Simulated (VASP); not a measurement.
# K2S (Fm-3m) in VASP: further runs

Aim: see how the results for K2S move with the level of theory and the settings. Levels: r2SCAN, HSE06. Tasks: single point.

All numbers are computed with VASP 6.6.1; they aren't measurements. Logs are shortened: lines on timing, memory, paths and dates and some standing lists are left out, and cuts for length are marked.

### 1 The cell of the first run

It takes space group Fm-3m (No. 225, cubic). The conventional cell has a = 7.405 Å, b = 7.405 Å, c = 7.405 Å, α = 90.00°, β = 90.00°, γ = 90.00°. K (site symmetry -43m) has 4 S at 3.21 Å and 6 K at 3.70 Å within 4.2 Å. S (site symmetry m-3m) has 8 K at 3.21 Å within 4.2 Å.

### 2 Single point, r2SCAN

Contents of POSCAR:

```
K2S
1.0
    0.0000000000      3.7027186978      3.7027186978
    3.7027186978      0.0000000000      3.7027186978
    3.7027186978      3.7027186978      0.0000000000
K S
2 1
Direct
    0.2500000000      0.2500000000      0.2500000000
    0.7500000000      0.7500000000      0.7500000000
    0.0000000000      0.0000000000      0.0000000000
```

Contents of INCAR.step1:

```
SYSTEM = K2S
  ALGO = Normal
  EDIFF = 1E-5
  ENCUT = 550
  GGA = PE
  GGA_COMPAT = .FALSE.
  ISMEAR = 0
  LASPH = .TRUE.
  LCHARG = .FALSE.
  LREAL = .FALSE.
  LWAVE = .TRUE.
  NBANDS = 19
  NELM = 120
  PREC = Accurate
  SIGMA = 0.01
```

Contents of INCAR.step2:

```
SYSTEM = K2S
  ALGO = Normal
  EDIFF = 1E-6
  ENCUT = 550
  GGA_COMPAT = .FALSE.
  ISIF = 2
  ISMEAR = 0
  ISTART = 1
  LASPH = .TRUE.
  LCHARG = .FALSE.
  LMIXTAU = .TRUE.
  LREAL = .FALSE.
  LWAVE = .FALSE.
  METAGGA = R2SCAN
  NBANDS = 19
  NELM = 120
  PREC = Accurate
  SIGMA = 0.01
```

Contents of KPOINTS:

```
k-points
0
G
  4 4 4
  0 0 0
```

Potentials or basis: VASP PAW PBE potentials, release 64 (K_sv, S).

Command:

```
> cat potpaw_PBE.64/K_sv/POTCAR potpaw_PBE.64/S/POTCAR > POTCAR
> cp INCAR.step1 INCAR
> mpirun -np 1 vasp_std > vasp.out
> cp INCAR.step2 INCAR
> mpirun -np 1 vasp_std > vasp.out
```

OUTCAR:

```text
SYSTEM = K2S
   EDIFF = 1E-6
   ENCUT = 550
   ISIF = 2
   ISMEAR = 0
   ISTART = 1
   LASPH = .TRUE.
   LREAL = .FALSE.
   METAGGA = R2SCAN
   NELM = 120
   PREC = Accurate

 ion  position               nearest neighbor table
   1  0.250  0.250  0.250-   3 3.21   3 3.21   3 3.21   3 3.21   2 3.70   2 3.70   2 3.70   2 3.70
                             2 3.70   2 3.70
   2  0.750  0.750  0.750-   3 3.21   3 3.21   3 3.21   3 3.21   1 3.70   1 3.70   1 3.70   1 3.70
                             1 3.70   1 3.70
   3  0.000  0.000  0.000-   2 3.21   2 3.21   2 3.21   1 3.21   2 3.21   1 3.21   1 3.21   1 3.21

  LATTYP: Found a face centered cubic cell.
 ALAT       =     7.4054373956

  Lattice vectors:

 A1 = (   0.0000000000,   3.7027186978,   3.7027186978)
 A2 = (   3.7027186978,   0.0000000000,   3.7027186978)
 A3 = (   3.7027186978,   3.7027186978,   0.0000000000)

Analysis of symmetry for initial positions (statically):
=====================================================================
 Subroutine PRICEL returns:
 Original cell was already a primitive cell.

 Routine SETGRP: Setting up the symmetry group for a
 face centered cubic supercell.

 Subroutine GETGRP returns: Found 48 space group operations
 (whereof 48 operations were pure point group operations)
 out of a pool of 48 trial point group operations.

The static configuration has the point symmetry O_h .

Analysis of symmetry for dynamics (positions and initial velocities):
=====================================================================
 Subroutine PRICEL returns:
 Original cell was already a primitive cell.

 Routine SETGRP: Setting up the symmetry group for a
 face centered cubic supercell.

 Subroutine GETGRP returns: Found 48 space group operations
 (whereof 48 operations were pure point group operations)
 out of a pool of 48 trial point group operations.

The dynamic configuration has the point symmetry O_h .

 Subroutine INISYM returns: Found 48 space group operations
 (whereof 48 operations are pure point group operations),
 and found     1 'primitive' translations

----------------------------------------------------------------------------------------

                                     Primitive cell

  volume of cell :     101.5295

  direct lattice vectors                    reciprocal lattice vectors
     0.000000000  3.702718698  3.702718698    -0.135035913  0.135035913  0.135035913
     3.702718698  0.000000000  3.702718698     0.135035913 -0.135035913  0.135035913
     3.702718698  3.702718698  0.000000000     0.135035913  0.135035913 -0.135035913

  length of vectors
     5.236435000  5.236435000  5.236435000     0.233889062  0.233889062  0.233889062

  position of ions in fractional coordinates (direct lattice)
     0.250000000  0.250000000  0.250000000
     0.750000000  0.750000000  0.750000000
     0.000000000  0.000000000  0.000000000

  ion indices of the primitive-cell ions
   primitive index   ion index
                 1           1
                 2           2
                 3           3

----------------------------------------------------------------------------------------

 KPOINTS: k-points

Automatic generation of k-mesh.
 Grid dimensions read from file:
 generate k-points for:    4    4    4

 Generating k-lattice:

  Cartesian coordinates                     Fractional coordinates (reciprocal lattice)
    -0.033758978  0.033758978  0.033758978     0.250000000  0.000000000  0.000000000
     0.033758978 -0.033758978  0.033758978     0.000000000  0.250000000  0.000000000
     0.033758978  0.033758978 -0.033758978     0.000000000  0.000000000  0.250000000

  Length of vectors
     0.058472266  0.058472266  0.058472266

  Shift w.r.t. Gamma in fractional coordinates (k-lattice)
     0.000000000  0.000000000  0.000000000

 Subroutine IBZKPT returns following result:
 ===========================================

 Found      8 irreducible k-points:

 Following reciprocal coordinates:
            Coordinates               Weight
  0.000000  0.000000  0.000000      1.000000
  0.250000  0.000000  0.000000      8.000000
  0.500000  0.000000  0.000000      4.000000
  0.250000  0.250000  0.000000      6.000000
  0.500000  0.250000  0.000000     24.000000
 -0.250000  0.250000  0.000000     12.000000
  0.500000  0.500000  0.000000      3.000000
 -0.250000  0.500000  0.250000      6.000000
   k-points           NKPTS =      8   k-points in BZ     NKDIM =      8   number of bands    NBANDS=     19
   number of dos      NEDOS =    301   number of ions     NIONS =      3
   total plane-waves  NPLWV =  64000
   dimension x,y,z NGX =    40 NGY =   40 NGZ =   40
   dimension x,y,z NGXF=    80 NGYF=   80 NGZF=   80
   ions per type =               2   1
   NGX,Y,Z   is equivalent  to a cutoff of  12.70, 12.70, 12.70 a.u.
   NGXF,Y,Z  is equivalent  to a cutoff of  25.40, 25.40, 25.40 a.u.
 SYSTEM =  K2S
   PREC   = accura    normal or accurate (medium, high low for compatibility)
   ISTART =      1    job   : 0-new  1-cont  2-samecut
   ICHARG =      0    charge: 1-file 2-atom 10-const
   ISPIN  =      1    spin polarized calculation?
   LNONCOLLINEAR =      F non collinear calculations
   LSORBIT =      F    spin-orbit coupling
   LASPH  =      T    aspherical Exc in radial PAW
   ENCUT  =  550.0 eV  40.42 Ry    6.36 a.u.  10.01 10.01 10.01*2*pi/ulx,y,z
   NELM   =    120;   NELMIN=  2; NELMDL=  0     # of ELM steps
   EDIFF  = 0.1E-05   stopping-criterion for ELM
   LREAL  =      F    real-space projection
   EDIFFG = 0.1E-04   stopping-criterion for IOM
   NSW    =      0    number of steps for IOM
   IBRION =     -1    ionic relax: 0-MD 1-quasi-New 2-CG
   NFREE  =      0    steps in history (QN), initial steepest desc. (CG)
   ISIF   =      2    stress and relaxation
   ISYM   =      2    0-nonsym 1-usesym 2-fastsym
   POTIM  = 0.5000    time-step for ionic-motion
   TEBEG  =    0.0;   TEEND  =   0.0 temperature during run
   PSTRESS=    0.0 pullay stress
   NELECT =      24.0000    total number of electrons
   NUPDOWN=      -1.0000    fix difference up-down
   EMIN   =  10.00;   EMAX   =-10.00  energy-range for DOS
   EFERMI =   0.00;   METHOD = LEGACY
   ISMEAR =     0;   SIGMA  =   0.01  broadening in eV -4-tet -1-fermi 0-gaus
   EFERMI_NEDOS =   21; number of points for ismear=-14 and -15
   IALGO  =     38    algorithm
   IMIX   =      4    mixing-type and parameters
     AMIX     =   0.40;   BMIX     =  1.00
     AMIX_MAG =   1.60;   BMIX_MAG =  1.00
  volume/ion in A,a.u.               =      33.84       228.38
  Fermi-wavevector in a.u.,A,eV,Ry     =   1.012235  1.912846 13.940787  1.024619
  Thomas-Fermi vector in A             =   2.145332
   LORBIT       =      0    0 simple, 1 ext, 2 COOP (PROOUT), +10 PAW based schemes
   METAGGA = R2SCAN    functional components
   LHFCALC =     F    Hartree Fock is set to
   AEXX    =    0.0000 exact exchange contribution
   IVDW    =     0    specifies the selected vdW correction
   LEPSILON=     F    determine dielectric tensor
   LRPA    =     F    only Hartree local field effects (RPA)
 non-spin polarized calculation
 Gauss-broadening in eV      SIGMA  =   0.01
  energy-cutoff  :      550.00
  volume of cell :      101.53
 maximum number of plane-waves:      2996
   NGX = 21   NGY = 21   NGZ = 21

 number of electron      23.9999996 magnetization

 Free energy of the ion-electron system (eV)
  ---------------------------------------------------
  ext. energy  EPLUGINS =         0.00000000
  ---------------------------------------------------
  free energy    TOTEN  =       -23.81344662 eV

  energy without entropy =      -23.81344662  energy(sigma->0) =      -23.81344662

 E-fermi :  -0.5292     XC(G=0):  -7.7099

 val. band max:       -0.6089048086   @ k =   0.5000   0.5000   0.0000
 cond. band min:       2.1492925730   @ k =   0.0000   0.0000   0.0000
 fundamental gap:      2.7581973816
 Fermi energy:        -0.5292237831

 k-point     1 :       0.0000    0.0000    0.0000
  band No.  band energies     occupation
      1     -31.0669      2.00000
      2     -30.9870      2.00000
      3     -13.8858      2.00000
      4     -13.8858      2.00000
      5     -13.8858      2.00000
      6     -13.6549      2.00000
[... 11 lines left out ...]
     18       7.3900      0.00000
     19       8.4769      0.00000

 k-point     2 :       0.2500    0.0000    0.0000
  band No.  band energies     occupation
      1     -31.0547      2.00000
      2     -30.9982      2.00000
      3     -13.8770      2.00000
      4     -13.8561      2.00000
      5     -13.8561      2.00000
      6     -13.7377      2.00000
[... 11 lines left out ...]
     18       7.6703      0.00000
     19       7.6703      0.00000

 k-point     3 :       0.5000    0.0000    0.0000
  band No.  band energies     occupation
      1     -31.0260      2.00000
      2     -31.0259      2.00000
      3     -13.8853      2.00000
      4     -13.7972      2.00000
      5     -13.7836      2.00000
      6     -13.7836      2.00000
[... 11 lines left out ...]
     18       7.6138      0.00000
     19       7.7617      0.00000

 k-point     4 :       0.2500    0.2500    0.0000
  band No.  band energies     occupation
      1     -31.0528      2.00000
      2     -30.9996      2.00000
      3     -13.9167      2.00000
      4     -13.9167      2.00000
      5     -13.8852      2.00000
      6     -13.7395      2.00000
[... 11 lines left out ...]
     18       7.3651      0.00000
     19       7.6281      0.00000

 k-point     5 :       0.5000    0.2500    0.0000
  band No.  band energies     occupation
      1     -31.0351      2.00000
      2     -31.0163      2.00000
      3     -14.0158      2.00000
      4     -13.9086      2.00000
      5     -13.8968      2.00000
      6     -13.6761      2.00000
[... 11 lines left out ...]
     18       7.3434      0.00000
     19       8.1320      0.00000

 k-point     6 :      -0.2500    0.2500    0.0000
  band No.  band energies     occupation
      1     -31.0392      2.00000
      2     -31.0126      2.00000
      3     -13.9839      2.00000
      4     -13.8545      2.00000
      5     -13.8026      2.00000
      6     -13.7719      2.00000
[... 11 lines left out ...]
     18       7.2244      0.00000
     19       8.0267      0.00000

 k-point     7 :       0.5000    0.5000    0.0000
  band No.  band energies     occupation
      1     -31.0387      2.00000
      2     -31.0122      2.00000
      3     -14.0950      2.00000
      4     -13.9471      2.00000
      5     -13.9471      2.00000
      6     -13.6186      2.00000
[... 11 lines left out ...]
     18       7.5201      0.00000
     19       7.8391      0.00000

 k-point     8 :      -0.2500    0.5000    0.2500
  band No.  band energies     occupation
      1     -31.0255      2.00000
      2     -31.0255      2.00000
      3     -14.0705      2.00000
      4     -13.9732      2.00000
      5     -13.7861      2.00000
      6     -13.7861      2.00000
[... 11 lines left out ...]
     18       7.2686      0.00000
     19       7.9315      0.00000

------------------------ aborting loop because EDIFF is reached ----------------------------------------

  FORCE on cell =-STRESS in cart. coord.  units (eV):
  Direction    XX          YY          ZZ          XY          YZ          ZX
  --------------------------------------------------------------------------------------
  -------------------------------------------------------------------------------------
  Total        0.0193501      0.0193501      0.0193501      0.0000000      0.0000000     -0.0000000
  in kB        0.3053525      0.3053525      0.3053525      0.0000000      0.0000000     -0.0000000
  external PRESSURE =       0.3053525 kB  Pullay stress =       0.0000000 kB

 VOLUME and BASIS-vectors are now :
 -----------------------------------------------------------------------------
  energy-cutoff  :      550.00
  volume of cell :      101.53
      direct lattice vectors                 reciprocal lattice vectors
     0.000000000  3.702718698  3.702718698    -0.135035913  0.135035913  0.135035913
     3.702718698  0.000000000  3.702718698     0.135035913 -0.135035913  0.135035913
     3.702718698  3.702718698  0.000000000     0.135035913  0.135035913 -0.135035913

 POSITION                                       TOTAL-FORCE (eV/Angst)
 -----------------------------------------------------------------------------------
      1.85136      1.85136      1.85136         0.000000      0.000000     -0.000000
      5.55408      5.55408      5.55408        -0.000000     -0.000000      0.000000
      0.00000      0.00000      0.00000         0.000000     -0.000000      0.000000
 -----------------------------------------------------------------------------------
    total drift:                               -0.000000     -0.000000      0.000000

  FREE ENERGIE OF THE ION-ELECTRON SYSTEM (eV)
  ---------------------------------------------------
  free  energy   TOTEN  =       -23.8134466163 eV

  energy  without entropy=      -23.8134466163  energy(sigma->0) =      -23.81344662
```

Wall time 2.6 min (1 thread of Oxide Virtual Turin-like, shared host); peak memory 0.22 GiB.

Results:

```
Free energy            : -23.8134 eV
Pressure               : 0.0 GPa
Band gap on the k mesh : 2.76 eV (least direct gap 2.95 eV)
```

Caveat: the PAW data sets were made with another functional, which shifts forces and pressure a little.

[end of part 1 of 2]
